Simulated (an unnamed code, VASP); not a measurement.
**One calculation of RuRh2, two programs**

```
Ru Rh
1.0
     2.72073    0.00000    0.00000
     0.00000    2.72073    0.00000
     0.00000    0.00000    6.11236
Ru Rh
1 2
Direct
  0.00000 0.00000 0.00000
  0.50000 0.50000 0.70684
  0.50000 0.50000 0.29316
```

Change from the starting cell: species swapped into the FeSi2 type (P4/mmm, No. 123).

Alike in both runs: task relaxation of cell and atoms; functional PBE; k mesh 16 × 16 × 8; occupations gaussian, width 0.1 eV; no spin polarisation.

```csv
,VASP,unnamed code
version,VASP 6.6.1,unnamed code
potentials or method,"VASP PAW PBE potentials, release 64 (Ru_pv, Rh_pv)","scalar-relativistic, plane waves, PAW"
plane-wave cutoff (eV),600,420
valence electrons in the cell,44,50
```

VASP gave:

- gap on the k mesh at the Fermi level, each at its own relaxed structure (eV): none
- relaxed volume (Å³/atom): 14.96
- relaxed length of the cell vector where the two differ most in proportion (Å): 2.700

Problem. What did the unnamed code give for the same quantities?

Solution. gap on the k mesh at the Fermi level, each at its own relaxed structure (eV): none; relaxed volume (Å³/atom): 14.97; relaxed length of the cell vector where the two differ most in proportion (Å): 2.701.

A gap of «none» marks a metal or a gap that the smearing closes. VASP's potentials hold 44 valence electrons a cell and the unnamed code's 50, so a difference there can come from the potentials and not from the codes.

How long it took:

- unnamed code: 89 s of wall time on 1 thread of an Arm Neoverse V1, started by `dft run input.yaml --threads 1 --pin off --max-ram 2560MiB --backend cpu --events-out ev --progress --plain --runs-dir out`.

Each time is that of a single run on a shared host, so it is rough. The unnamed code's time covers its whole relaxation, of 6 steps. The unnamed code was a development build.
